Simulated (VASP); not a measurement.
A run of VASP 6.6.1:

File POSCAR:

```
HfO2
1.0
    3.5932495353      0.0000000000      0.0000000000
    0.0000000000      3.5932495353      0.0000000000
    0.0000000000      0.0000000000      5.2230710871
Hf O
2 4
Direct
    0.0000000000      0.0000000000      0.0000000000
    0.5000000000      0.5000000000      0.5000000000
    0.0000000000      0.5000000000      0.1972078800
    0.5000000000      0.0000000000      0.3027921200
    0.5000000000      0.0000000000      0.8027921200
    0.0000000000      0.5000000000      0.6972078800
```

The input INCAR.step1:

```
SYSTEM = HfO2
ALGO     = Normal         ! electronic algorithm
EDIFF    = 1E-7           ! SCF threshold, eV
EDIFFG   = -0.002         ! ionic threshold
EFERMI   = MIDGAP       
ENCUT    = 840            ! plane-wave cutoff, eV
GGA      = CA             ! functional
GGA_COMPAT= .FALSE.      
IBRION   = 2              ! ionic algorithm
ISIF     = 3              ! what is computed and relaxed
ISMEAR   = 0              ! smearing method
KPAR     = 2            
LASPH    = .TRUE.         ! aspherical terms in the spheres
LCHARG   = .FALSE.        ! write CHGCAR
LREAL    = .FALSE.        ! projectors in reciprocal space
LWAVE    = .FALSE.        ! write WAVECAR
NELM     = 120            ! most SCF steps
NELMIN   = 4            
NSW      = 80             ! ionic steps
POTIM    = 0.5            ! step
PREC     = Accurate       ! precision mode
SIGMA    = 0.03           ! smearing width, eV
```

INCAR.step4

```
SYSTEM = HfO2
ALGO     = Normal         ! electronic algorithm
EDIFF    = 1E-7           ! SCF threshold, eV
EFERMI   = MIDGAP       
ENCUT    = 840            ! plane-wave cutoff, eV
GGA      = CA             ! functional
GGA_COMPAT= .FALSE.      
ISIF     = 2              ! what is computed and relaxed
ISMEAR   = 0              ! smearing method
KPAR     = 2            
LASPH    = .TRUE.         ! aspherical terms in the spheres
LCHARG   = .FALSE.        ! write CHGCAR
LREAL    = .FALSE.        ! projectors in reciprocal space
LWAVE    = .FALSE.        ! write WAVECAR
NELM     = 120            ! most SCF steps
PREC     = Accurate       ! precision mode
SIGMA    = 0.03           ! smearing width, eV
```

File KPOINTS:

```
Automatic mesh
0
Gamma
  8 8 6
  0 0 0
```

Potentials or basis: VASP PAW LDA potentials, release 64 (Hf_pv, O).

Command:

```sh
$ cat potpaw_LDA.64/Hf_pv/POTCAR potpaw_LDA.64/O/POTCAR > POTCAR
$ cp INCAR.step1 INCAR
$ cp POSCAR.step1 POSCAR
$ mpirun -np 2 vasp_std > vasp.out
$ cp CONTCAR POSCAR
$ mpirun -np 2 vasp_std > vasp.out
$ cp CONTCAR POSCAR
$ mpirun -np 2 vasp_std > vasp.out
$ cp CONTCAR POSCAR
$ cp INCAR.step4 INCAR
$ mpirun -np 2 vasp_std > vasp.out
```

Hardware: 2 MPI ranks on Intel(R) Xeon(R) 6975P-C (Granite Rapids), with other jobs on the host.

Problem. How long does it take, and how much memory?

Solution. It took 23 min on 2 MPI ranks on Intel(R) Xeon(R) 6975P-C (Granite Rapids) (shared host), peak memory 0.33 GiB a rank. Counts: k points 60, ion steps 26.
